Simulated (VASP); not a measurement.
A run of VASP 6.6.1 is set up as follows.

The input INCAR:

```
ALGO = Normal
EDIFF = 1E-6
ENCUT = 520
GGA = RE
ISIF = 2
ISMEAR = -1
LASPH = T
LCHARG = F
LREAL = F
LWAVE = F
NBANDS = 12
NELM = 60
PREC = Accurate
SIGMA = 0.01
```

File KPOINTS:

```
k-points
0
Gamma
  1 1 1
```

File POSCAR:

```
N
1.0
   12.0000000000      0.0000000000      0.0000000000
    0.0000000000     12.3000000000      0.0000000000
    0.0000000000      0.0000000000     12.6000000000
N
2
Direct
    0.5000000000      0.5000000000      0.4561425814
    0.5000000000      0.5000000000      0.5438574186
```

Potentials or basis: VASP PAW PBE potentials, release 64 (N).

Launch:

```bash
$ cat potpaw_PBE.64/N/POTCAR > POTCAR
$ mpirun -np 1 vasp_gam > vasp.out
```

Estimate the largest force.

1.746 eV/Å.

Predict the gap between the frontier levels.

8.19 eV.

Forces in eV/Å, atoms in the order of the input:
```
N    0.000  0.000 -1.746
N    0.000  0.000  1.746
```

Caveat: the standard files for N, O and F lose accuracy on very short bonds; the PAW data sets were made with another functional, which shifts forces and pressure a little.

Cost: the revPBE single point behind this (2 atoms in its input) took 1.8 min of wall time on one MPI rank of AMD EPYC 7R43 (Zen 3). The host was shared with other jobs, which can slow a run.
